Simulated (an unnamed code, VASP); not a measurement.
## Mo in VASP and in the unnamed code

```xyz
4
Lattice="-1.3712 -2.3749 0.0000 1.3712 -2.3749 0.0000 0.0000 0.0000 15.9683" Properties=species:S:1:pos:R:3 pbc="T T T"
Mo    0.0000    0.0000    8.7222
Mo    0.0000    0.0000    1.2460
Mo    0.0000    0.0000    3.7381
Mo    0.0000    0.0000    6.2302
```

Alike in both runs: task single point; functional PBEsol; k mesh 25 × 25 × 6; occupations gaussian, width 0.15 eV; no spin polarisation.

|  | VASP | unnamed code |
| --- | --- | --- |
| version | VASP 6.6.1 | unnamed code |
| potentials or method | VASP PAW PBE potentials, release 64 (Mo_sv) | scalar-relativistic, plane waves, PAW |
| plane-wave cutoff (eV) | 520 | 420 |
| valence electrons in the cell | 56 | 56 |

VASP gave:

- gap on the k mesh at the Fermi level (eV): none
- rms of the force components (eV/Å): 0.261

Q: Which values does the unnamed code return?

A: gap on the k mesh at the Fermi level (eV): none; rms of the force components (eV/Å): 0.266.

VASP's potentials were made for PBE, not for PBEsol. Atom by atom the forces differ by 0.013 eV/Å (rms over components). A gap of «none» marks a metal or a gap that the smearing closes. The functional is the same, so the differences come from potentials, cutoffs and numerics.

Run times:

|  | VASP | unnamed code |
| --- | --- | --- |
| wall time | not given | 23 s |
| run on | 1 core | 2 threads |
| processor | Intel Xeon 6975P-C (Granite Rapids) | Arm Neoverse V2 |
| launch command | `mpirun -np 1 vasp_std > vasp.out` | `dft run input.yaml --threads 2 --pin off --max-ram 5120MiB --backend cpu --events-out ev --progress --plain --runs-dir out` |

Each time is that of a single run on a shared host, so it is rough. A time includes anything else that the run computed. The unnamed code was a development build. These times show the scale of the cost.
